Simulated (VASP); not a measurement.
Sb: single point with PBEsol

Crystal: Sb.

```
Sb
1.0
    -4.03001    4.03001    2.02549
     4.03001   -4.03001    2.02549
     4.03001    4.03001   -2.02549
Sb
4
Direct
  0.34874 0.15126 0.50000
  0.84874 0.34874 0.19747
  0.65126 0.84874 0.50000
  0.15126 0.65126 0.80253
```

```yaml
Program: VASP 6.6.1
Task: single point
Functional: PBEsol
Potentials_or_basis: VASP PAW PBE potentials, release 64 (Sb)
Cutoff: 500 eV
k_mesh: 6 × 6 × 6
Occupations: gaussian, width 0.1 eV
Spin: no spin polarisation
```

The pressure is -0.4 GPa. The largest force is 0.103 eV/Å and the band gap on the k mesh is zero (bands 10 and 11 overlap by 1.72 eV).

Forces on the atoms (eV/Å):
```
Sb  -0.073  0.073  0.000
Sb   0.073  0.073  0.000
Sb   0.073 -0.073  0.000
Sb  -0.073 -0.073  0.000
```

Stress tensor (GPa, compression positive):
```
-0.50  0.00  0.00
 0.00 -0.50  0.00
 0.00  0.00 -0.14
```

Levels at points of the mesh, in eV from the Fermi level:
| k point | band 8 | band 9 | band 10 | band 11 | band 12 | band 13 |
| --- | --- | --- | --- | --- | --- | --- |
| (0.00, 0.00, 0.00) | -1.20 | -1.08 | -0.99 | -0.99 | -0.43 | 2.53 |
| (0.50, 0.00, 0.00) | -2.33 | -1.16 | -1.16 | -0.51 | -0.51 | 2.56 |
| (0.50, 0.50, 0.00) | -2.28 | -1.03 | 0.09 | 0.16 | 1.94 | 1.97 |
| (0.50, 0.50, 0.50) | -1.39 | 0.06 | 0.72 | 1.72 | 1.92 | 1.92 |

It took 71 s on 1 thread of Intel(R) Xeon(R) Processor (Emerald Rapids), on a shared host, peak memory 0.32 GiB.

Caveat: the PAW data sets were made with another functional, which shifts forces and pressure a little; spin-orbit coupling is left out, which moves the levels of the heavy elements.
